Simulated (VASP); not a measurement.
# Yb (Pm-3m) in VASP: a series of runs

The runs below take Yb through single point, relaxation of cell and atoms, with PBE.

All numbers are computed with VASP 6.6.1; they aren't measurements. Logs are shortened: lines on timing, memory, paths and dates and some standing lists are left out, and cuts for length are marked.

## 1. The cell of the first run

It takes space group Pm-3m (No. 221, cubic). Conventional cell: a = 3.390 Å, b = 3.390 Å, c = 3.390 Å, α = 90.00°, β = 90.00°, γ = 90.00°. Within 4.5 Å of Yb (site symmetry m-3m) lie 6 Yb at 3.39 Å.

This isn't the form of Yb at room conditions, which is fcc.

## 2. Single point, PBE (38.94 Å³/atom)

INCAR reads:

```
ALGO = Normal ; EDIFF = 1E-6
ENCUT = 600 ; GGA = PE
GGA_COMPAT = False ; ISIF = 2
ISMEAR = -1 ; LASPH = True
LCHARG = False ; LMAXMIX = 6
LREAL = False ; LWAVE = False
NBANDS = 18 ; NELM = 200
PREC = Accurate ; SIGMA = 0.1
```

KPOINTS reads:

```
k-points
0
Gamma
  11 11 11
```

POSCAR reads:

```
Yb
1.0
    3.3895683111      0.0000000000      0.0000000000
    0.0000000000      3.3895683111      0.0000000000
    0.0000000000      0.0000000000      3.3895683111
Yb
1
Direct
    0.0000000000      0.0000000000      0.0000000000
```

Potentials or basis: VASP PAW PBE potentials, release 64 (Yb).

Started as:

```bash
$ cat potpaw_PBE.64/Yb/POTCAR > POTCAR
$ mpirun -np 1 vasp_std > vasp.out
```

OUTCAR:

```text
EDIFF = 1E-6
   ENCUT = 600
   GGA = PE
   ISIF = 2
   ISMEAR = -1
   LASPH = True
   LREAL = False
   NELM = 200
   PREC = Accurate

 ion  position               nearest neighbor table
   1  0.000  0.000  0.000-

  LATTYP: Found a simple cubic cell.
 ALAT       =     3.3895683111

  Lattice vectors:

 A1 = (   3.3895683111,   0.0000000000,   0.0000000000)
 A2 = (   0.0000000000,   3.3895683111,   0.0000000000)
 A3 = (   0.0000000000,   0.0000000000,   3.3895683111)

Analysis of symmetry for initial positions (statically):
=====================================================================
 Subroutine PRICEL returns:
 Original cell was already a primitive cell.

 Routine SETGRP: Setting up the symmetry group for a
 simple cubic supercell.

 Subroutine GETGRP returns: Found 48 space group operations
 (whereof 48 operations were pure point group operations)
 out of a pool of 48 trial point group operations.

The static configuration has the point symmetry O_h .

Analysis of symmetry for dynamics (positions and initial velocities):
=====================================================================
 Subroutine PRICEL returns:
 Original cell was already a primitive cell.

 Routine SETGRP: Setting up the symmetry group for a
 simple cubic supercell.

 Subroutine GETGRP returns: Found 48 space group operations
 (whereof 48 operations were pure point group operations)
 out of a pool of 48 trial point group operations.

The dynamic configuration has the point symmetry O_h .

 Subroutine INISYM returns: Found 48 space group operations
 (whereof 48 operations are pure point group operations),
 and found     1 'primitive' translations

----------------------------------------------------------------------------------------

                                     Primitive cell

  volume of cell :      38.9433

  direct lattice vectors                    reciprocal lattice vectors
     3.389568311  0.000000000  0.000000000     0.295022819  0.000000000  0.000000000
     0.000000000  3.389568311  0.000000000     0.000000000  0.295022819  0.000000000
     0.000000000  0.000000000  3.389568311     0.000000000  0.000000000  0.295022819

  length of vectors
     3.389568311  3.389568311  3.389568311     0.295022819  0.295022819  0.295022819

  position of ions in fractional coordinates (direct lattice)
     0.000000000  0.000000000  0.000000000

  ion indices of the primitive-cell ions
   primitive index   ion index
                 1           1

----------------------------------------------------------------------------------------

 KPOINTS: k-points

Automatic generation of k-mesh.
 Grid dimensions read from file:
 generate k-points for:   11   11   11

 Generating k-lattice:

  Cartesian coordinates                     Fractional coordinates (reciprocal lattice)
     0.026820256  0.000000000  0.000000000     0.090909091  0.000000000  0.000000000
     0.000000000  0.026820256  0.000000000     0.000000000  0.090909091  0.000000000
     0.000000000  0.000000000  0.026820256     0.000000000  0.000000000  0.090909091

  Length of vectors
     0.026820256  0.026820256  0.026820256

  Shift w.r.t. Gamma in fractional coordinates (k-lattice)
     0.000000000  0.000000000  0.000000000

 Subroutine IBZKPT returns following result:
 ===========================================

 Found     56 irreducible k-points:

 Following reciprocal coordinates:
            Coordinates               Weight
  0.000000  0.000000  0.000000      1.000000
  0.090909  0.000000  0.000000      6.000000
  0.181818  0.000000  0.000000      6.000000
  0.272727  0.000000  0.000000      6.000000
  0.363636  0.000000  0.000000      6.000000
  0.454545  0.000000  0.000000      6.000000
[... 16 lines left out ...]
  0.181818  0.090909  0.090909     24.000000
  0.272727  0.090909  0.090909     24.000000
 [... further k-points ...]
   k-points           NKPTS =     56   k-points in BZ     NKDIM =     56   number of bands    NBANDS=     18
   number of dos      NEDOS =    301   number of ions     NIONS =      1
   total plane-waves  NPLWV =  21952
   dimension x,y,z NGX =    28 NGY =   28 NGZ =   28
   dimension x,y,z NGXF=    56 NGYF=   56 NGZF=   56
   ions per type =               1
   NGX,Y,Z   is equivalent  to a cutoff of  13.73, 13.73, 13.73 a.u.
   NGXF,Y,Z  is equivalent  to a cutoff of  27.47, 27.47, 27.47 a.u.
 SYSTEM =  unknown system
   PREC   = accura    normal or accurate (medium, high low for compatibility)
   ISTART =      0    job   : 0-new  1-cont  2-samecut
   ICHARG =      2    charge: 1-file 2-atom 10-const
   ISPIN  =      1    spin polarized calculation?
   LNONCOLLINEAR =      F non collinear calculations
   LSORBIT =      F    spin-orbit coupling
   LASPH  =      T    aspherical Exc in radial PAW
   ENCUT  =  600.0 eV  44.10 Ry    6.64 a.u.   6.77  6.77  6.77*2*pi/ulx,y,z
   NELM   =    200;   NELMIN=  2; NELMDL= -5     # of ELM steps
   EDIFF  = 0.1E-05   stopping-criterion for ELM
   LREAL  =      F    real-space projection
   EDIFFG = 0.1E-04   stopping-criterion for IOM
   NSW    =      0    number of steps for IOM
   IBRION =     -1    ionic relax: 0-MD 1-quasi-New 2-CG
   NFREE  =      0    steps in history (QN), initial steepest desc. (CG)
   ISIF   =      2    stress and relaxation
   ISYM   =      2    0-nonsym 1-usesym 2-fastsym
   POTIM  = 0.5000    time-step for ionic-motion
   TEBEG  =    0.0;   TEEND  =   0.0 temperature during run
   PSTRESS=    0.0 pullay stress
   NELECT =      24.0000    total number of electrons
   NUPDOWN=      -1.0000    fix difference up-down
   EMIN   =  10.00;   EMAX   =-10.00  energy-range for DOS
   EFERMI =   0.00;   METHOD = LEGACY
   ISMEAR =    -1;   SIGMA  =   0.10  broadening in eV -4-tet -1-fermi 0-gaus
   EFERMI_NEDOS =   21; number of points for ismear=-14 and -15
   IALGO  =     38    algorithm
   IMIX   =      4    mixing-type and parameters
     AMIX     =   0.40;   BMIX     =  1.00
     AMIX_MAG =   1.60;   BMIX_MAG =  1.00
  volume/ion in A,a.u.               =      38.94       262.80
  Fermi-wavevector in a.u.,A,eV,Ry     =   1.393160  2.632690 26.407459  1.940894
  Thomas-Fermi vector in A             =   2.516833
   LORBIT       =      0    0 simple, 1 ext, 2 COOP (PROOUT), +10 PAW based schemes
   GGA     = PE    functional components
   LHFCALC =     F    Hartree Fock is set to
   AEXX    =    0.0000 exact exchange contribution
   IVDW    =     0    specifies the selected vdW correction
   LEPSILON=     F    determine dielectric tensor
   LRPA    =     F    only Hartree local field effects (RPA)
 non-spin polarized calculation
  energy-cutoff  :      600.00
  volume of cell :       38.94
 maximum number of plane-waves:      1331
 NGX is ok and might be reduce to    28

 number of electron      24.0000001 magnetization

 Free energy of the ion-electron system (eV)
  ---------------------------------------------------
  ext. energy  EPLUGINS =         0.00000000
  ---------------------------------------------------
  free energy    TOTEN  =        -3.08650145 eV

  energy without entropy =       -2.99486391  energy(sigma->0) =       -3.04068268

 E-fermi :   1.1495     XC(G=0):  -9.0739

 val. band max:        1.1373440231   @ k =   0.4545   0.0909   0.0000
 cond. band min:       1.1607018671   @ k =   0.4545   0.0000   0.0000
 fundamental gap:      0.0233578440
 Fermi energy:         1.1494532743

 k-point     1 :       0.0000    0.0000    0.0000
  band No.  band energies     occupation
      1     -50.8025      2.00000
      2     -22.9735      2.00000
      3     -22.9735      2.00000
      4     -22.9735      2.00000
      5      -3.6154      2.00000
      6       0.6210      1.98991
[... 10 lines left out ...]
     17       7.6794      0.00000
     18      10.8702      0.00000

 k-point     2 :       0.0909    0.0000    0.0000
  band No.  band energies     occupation
      1     -50.8011      2.00000
      2     -23.0080      2.00000
      3     -22.9706      2.00000
      4     -22.9706      2.00000
      5      -3.4668      2.00000
      6       0.6142      1.99057
[... 10 lines left out ...]
     17       7.7011      0.00000
     18      10.0811      0.00000

 k-point     3 :       0.1818    0.0000    0.0000
  band No.  band energies     occupation
      1     -50.7971      2.00000
      2     -23.0994      2.00000
      3     -22.9629      2.00000
      4     -22.9629      2.00000
      5      -3.0427      2.00000
      6       0.5980      1.99198
[... 10 lines left out ...]
     17       7.7601      0.00000
     18       8.9485      0.00000

 k-point     4 :       0.2727    0.0000    0.0000
  band No.  band energies     occupation
      1     -50.7920      2.00000
      2     -23.2166      2.00000
      3     -22.9527      2.00000
      4     -22.9527      2.00000
      5      -2.4020      2.00000
      6       0.5723      1.99379
[... 10 lines left out ...]
     17       7.8391      0.00000
     18       8.3587      0.00000

 k-point     5 :       0.3636    0.0000    0.0000
  band No.  band energies     occupation
      1     -50.7873      2.00000
      2     -23.3218      2.00000
      3     -22.9434      2.00000
      4     -22.9434      2.00000
      5      -1.6379      2.00000
      6       0.5458      1.99523
[... 10 lines left out ...]
     17       7.9135      0.00000
     18       8.5847      0.00000

 k-point     6 :       0.4545    0.0000    0.0000
  band No.  band energies     occupation
      1     -50.7844      2.00000
      2     -23.3833      2.00000
      3     -22.9378      2.00000
      4     -22.9378      2.00000
      5      -0.9545      2.00000
      6       0.5023      1.99691
[... 10 lines left out ...]
     17       7.9586      0.00000
     18       9.2304      0.00000

 k-point     7 :       0.0909    0.0909    0.0000
  band No.  band energies     occupation
      1     -50.7996      2.00000
      2     -23.0068      2.00000
      3     -23.0033      2.00000
      4     -22.9678      2.00000
      5      -3.3186      2.00000
      6       0.6134      1.99065
[... 10 lines left out ...]
     17       7.4775      0.00000
     18      10.3950      0.00000

 k-point     8 :       0.1818    0.0909    0.0000
  band No.  band energies     occupation
      1     -50.7957      2.00000
      2     -23.0962      2.00000
      3     -22.9969      2.00000
      4     -22.9600      2.00000
      5      -2.8959      2.00000
      6       0.5989      1.99190
[... 10 lines left out ...]
     17       7.4687      0.00000
     18       9.3862      0.00000
[... 229 lines left out ...]
     17       5.9460      0.00000
     18       9.3975      0.00000

 k-point    20 :       0.4545    0.3636    0.0000
  band No.  band energies     occupation
      1     -50.7695      2.00000
      2     -23.3390      2.00000
      3     -23.2716      2.00000
      4     -22.9090      2.00000
      5       0.3365      1.99941
      6       0.5628      1.99435
[... 10 lines left out ...]
     17       5.9446      0.00000
     18       9.3393      0.00000

 k-point    21 :       0.4545    0.4545    0.0000
  band No.  band energies     occupation
      1     -50.7667      2.00000
      2     -23.3312      2.00000
      3     -23.3304      2.00000
      4     -22.9036      2.00000
      5       0.3072      1.99956
      6       0.5579      1.99462
[... 10 lines left out ...]
     17       5.6874      0.00000
     18       9.2864      0.00000

 k-point    22 :       0.0909    0.0909    0.0909
  band No.  band energies     occupation
      1     -50.7981      2.00000
      2     -23.0055      2.00000
      3     -23.0003      2.00000
      4     -23.0003      2.00000
      5      -3.1709      2.00000
      6       0.6166      1.99034
[... 10 lines left out ...]
     17       7.0832      0.00000
     18      10.6183      0.00000

 k-point    23 :       0.1818    0.0909    0.0909
  band No.  band energies     occupation
      1     -50.7942      2.00000
      2     -23.0930      2.00000
      3     -22.9955      2.00000
      4     -22.9923      2.00000
      5      -2.7498      2.00000
      6       0.6016      1.99168
[... 10 lines left out ...]
     17       7.1217      0.00000
     18       9.7984      0.00000

 k-point    24 :       0.2727    0.0909    0.0909
  band No.  band energies     occupation
      1     -50.7891      2.00000
      2     -23.2093      2.00000
      3     -22.9850      2.00000
      4     -22.9819      2.00000
      5      -2.1139      2.00000
      6       0.5755      1.99359
[... 10 lines left out ...]
     17       7.2251      0.00000
     18       9.0422      0.00000

 [... further k-points ...]

------------------------ aborting loop because EDIFF is reached ----------------------------------------

  FORCE on cell =-STRESS in cart. coord.  units (eV):
  Direction    XX          YY          ZZ          XY          YZ          ZX
  --------------------------------------------------------------------------------------
  -------------------------------------------------------------------------------------
  Total       -0.2076993     -0.2076993     -0.2076993     -0.0000000     -0.0000000      0.0000000
  in kB       -8.5450087     -8.5450087     -8.5450087     -0.0000000     -0.0000000      0.0000000
  external PRESSURE =      -8.5450087 kB  Pullay stress =       0.0000000 kB

 VOLUME and BASIS-vectors are now :
 -----------------------------------------------------------------------------
  energy-cutoff  :      600.00
  volume of cell :       38.94
      direct lattice vectors                 reciprocal lattice vectors
     3.389568311  0.000000000  0.000000000     0.295022819  0.000000000  0.000000000
     0.000000000  3.389568311  0.000000000     0.000000000  0.295022819  0.000000000
     0.000000000  0.000000000  3.389568311     0.000000000  0.000000000  0.295022819

 POSITION                                       TOTAL-FORCE (eV/Angst)
 -----------------------------------------------------------------------------------
      0.00000      0.00000      0.00000         0.000000      0.000000      0.000000
 -----------------------------------------------------------------------------------
    total drift:                               -0.000000      0.000000     -0.000000

  FREE ENERGIE OF THE ION-ELECTRON SYSTEM (eV)
  ---------------------------------------------------
  free  energy   TOTEN  =        -3.0865014518 eV

  energy  without entropy=       -2.9948639075  energy(sigma->0) =       -3.04068268
```

It took 90 s on 1 thread of Intel Xeon 8481C, shared host; peak memory 0.2 GiB.

What came out:

```yaml
Free_energy: -3.0865 eV
Pressure: -0.9 GPa
Band_gap_on_the_k_mesh: zero (bands 12 and 13 overlap by 0.51 eV)
```

Levels at points of the mesh, in eV from the Fermi level:
| k point | band 9 | band 10 | band 11 | band 12 | band 13 | band 14 | band 15 | band 16 |
| --- | --- | --- | --- | --- | --- | --- | --- | --- |
| (0.00, 0.00, 0.00) | -0.51 | -0.51 | -0.51 | -0.45 | 0.66 | 0.66 | 6.53 | 6.53 |

Caveat: spin-orbit coupling is left out, which moves the levels of the heavy elements. Spin polarisation is off, so any magnetic state and its effect on volume and gap are missing.

## 3. Relaxation of cell and atoms, PBE

This run uses another cell than the first one, of 44.58 Å³/atom.

INCAR reads:

```
SYSTEM = Yb
PREC = Accurate
ENCUT = 600
EDIFF = 1E-7
ISMEAR = -1
SIGMA = 0.1
LREAL = .False.
LASPH = .True.
NELM = 200
ALGO = Normal
ISIF = 3
LWAVE = .False.
LCHARG = .False.
GGA = PE
IBRION = 2
NSW = 80
EDIFFG = -0.01
GGA_COMPAT = .False.
NELMIN = 4
LMAXMIX = 6
```

KPOINTS reads:

```
Automatic mesh
0
Gamma
  9 9 9
  0 0 0
```

POSCAR reads:

```
Yb
1.0
    3.5458978789      0.0000000000      0.0000000000
    0.0000000000      3.5458978789      0.0000000000
    0.0000000000      0.0000000000      3.5458978789
Yb
1
Direct
    0.0000000000      0.0000000000      0.0000000000
```

Potentials or basis: VASP PAW PBE potentials, release 64 (Yb).

Started as:

```bash
$ cat potpaw_PBE.64/Yb/POTCAR > POTCAR
$ mpirun -np 1 vasp_std > vasp.out
```

OUTCAR:

```text
SYSTEM = Yb
   PREC = Accurate
   ENCUT = 600
   EDIFF = 1E-7
   ISMEAR = -1
   LREAL = .False.
   LASPH = .True.
   NELM = 200
   ISIF = 3
   GGA = PE
   IBRION = 2
   NSW = 80
   EDIFFG = -0.01
   NELMIN = 4

 ion  position               nearest neighbor table
   1  0.000  0.000  0.000-

  LATTYP: Found a simple cubic cell.
 ALAT       =     3.5458978789

  Lattice vectors:

 A1 = (   3.5458978789,   0.0000000000,   0.0000000000)
 A2 = (   0.0000000000,   3.5458978789,   0.0000000000)
 A3 = (   0.0000000000,   0.0000000000,   3.5458978789)

Analysis of symmetry for initial positions (statically):
=====================================================================
 Subroutine PRICEL returns:
 Original cell was already a primitive cell.

[... 316 lines left out ...]

 E-fermi :   1.0951     XC(G=0):  -8.9784

 val. band max:        1.0923175933   @ k =   0.4444   0.1111   0.0000
 cond. band min:       1.1107673298   @ k =   0.4444   0.1111   0.1111
 fundamental gap:      0.0184497365
 Fermi energy:         1.0950615482

 k-point     1 :       0.0000    0.0000    0.0000
  band No.  band energies     occupation
      1     -50.8756      2.00000
      2     -23.0621      2.00000
      3     -23.0621      2.00000
      4     -23.0621      2.00000
      5      -3.6386      2.00000
      6       0.5654      1.99003
[... 433 lines left out ...]
      3     -23.3074      2.00000
      4     -23.0489      2.00000
      5       0.3264      1.99908
      6       0.5172      1.99383
[... 8 lines left out ...]
     15       3.8650      0.00000
     16       5.6320      0.00000

 [... further k-points ...]

------------------------ aborting loop because EDIFF is reached ----------------------------------------

  FORCE on cell =-STRESS in cart. coord.  units (eV):
  Direction    XX          YY          ZZ          XY          YZ          ZX
  --------------------------------------------------------------------------------------
  -------------------------------------------------------------------------------------
  Total        0.0097320      0.0097320      0.0097320      0.0000000      0.0000000     -0.0000000
  in kB        0.3913884      0.3913884      0.3913884      0.0000000      0.0000000     -0.0000000
  external PRESSURE =       0.3913884 kB  Pullay stress =       0.0000000 kB
[... 16 lines left out ...]
  FREE ENERGIE OF THE ION-ELECTRON SYSTEM (eV)
  ---------------------------------------------------
  free  energy   TOTEN  =        -3.0824009361 eV

  energy  without entropy=       -2.9870305995  energy(sigma->0) =       -3.03471577

 reached required accuracy - stopping structural energy minimisation
```

CONTCAR:

```text
Yb
   1.00000000000000
     3.4153483973375076    0.0000000000000000    0.0000000000000000
     0.0000000000000000    3.4153483973375076    0.0000000000000000
    -0.0000000000000000    0.0000000000000000    3.4153483973375076
  Yb
     1
Direct
     0.0000000000000000    0.0000000000000000    0.0000000000000000

  0.00000000E+00  0.00000000E+00  0.00000000E+00
```

Wall time 6.7 min (1 thread of Intel Xeon (Emerald Rapids), shared host); peak memory 0.2 GiB.

Results:

- Free energy: -3.0824 eV
- Relaxed volume: 39.84 Å³/atom
- Relaxed cell: a = 3.415 Å, b = 3.415 Å, c = 3.415 Å, α = 90.00°, β = 90.00°, γ = 90.00°
- Space group after relaxing (to 0.1 Å): Pm-3m (No. 221)
- Energy gained by relaxing: 26.8 meV/atom
- Ionic steps: 5
- Pressure after relaxing: 0.0 GPa
- Band gap on the k mesh: zero (bands 12 and 13 overlap by 0.44 eV)

Step by step:
```
step  energy change (eV)  largest force (eV/Å)  pressure (GPa)  volume (Å³)
   1              0.0000                0.0000           -1.29        44.58
   2             -0.0160                0.0000           -1.39        42.31
   3             -0.0237                0.0000            0.54        35.96
   4             -0.0285                0.0000            1.20        37.46
   5             -0.0268                0.0000            0.04        39.84
```

Final structure:
```xyz
1
Lattice="3.4153 0.0000 0.0000 0.0000 3.4153 0.0000 0.0000 0.0000 3.4153" Properties=species:S:1:pos:R:3 pbc="T T T"
Yb    0.0000    0.0000    0.0000
```

Caveat: spin-orbit coupling is left out, which moves the levels of the heavy elements.

The gap in the log of VASP goes by the Fermi energy; the results here count the filled bands.